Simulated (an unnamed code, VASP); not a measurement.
**InSe: VASP beside the unnamed code**

```
CELL_PARAMETERS angstrom
1.98664 1.14699 8.13183
-1.98664 1.14699 8.13183
0.00000 -2.29397 8.13183
ATOMIC_POSITIONS crystal
In 0.11231 0.11231 0.11231
In 0.99991 0.99991 0.99991
Se 0.61459 0.61459 0.61459
Se 0.83088 0.83088 0.83088
```

Alike in both runs: task relaxation of cell and atoms; functional LDA; k mesh 12 × 12 × 12; occupations gaussian, width 0.01 eV; no spin polarisation.

```csv
,VASP,unnamed code
version,VASP 6.6.1,unnamed code
potentials or method,"VASP PAW LDA potentials, release 64 (In_d, Se)","scalar-relativistic, plane waves, PAW"
plane-wave cutoff (eV),600,420
valence electrons in the cell,38,58
```

|  | VASP | unnamed code | unnamed code less VASP |
| --- | --- | --- | --- |
| gap on the k mesh at the Fermi level, each at its own relaxed structure (eV) | 0.21 | 0.20 | -0.007 |
| relaxed volume (Å³/atom) | 27.86 | 27.79 | -0.066 |
| relaxed length of the cell vector where the two differ most in proportion (Å) | 8.456 | 8.449 | -0.0072 |

LDA's correlation is that of Perdew and Zunger in VASP and of Perdew and Wang (1992) in the unnamed code. VASP's potentials hold 38 valence electrons a cell and the unnamed code's 58, so a difference there can come from the potentials and not from the codes.

How long it took:

|  | VASP | unnamed code |
| --- | --- | --- |
| wall time | not given | 21 s |
| run on | 4 cores (one MPI rank each) | 8 threads |
| processor | virtual AMD Turin | Arm Neoverse V2 |
| launch command | `mpirun -np 4 vasp_std > vasp.out` | `dft run input.yaml --threads 8 --pin off --max-ram 20480MiB --backend cpu --events-out ev --progress --plain --runs-dir out` |

Each time is that of a single run on a shared host, so it is rough. The unnamed code's time covers its whole relaxation, of 2 steps. The unnamed code was a development build.
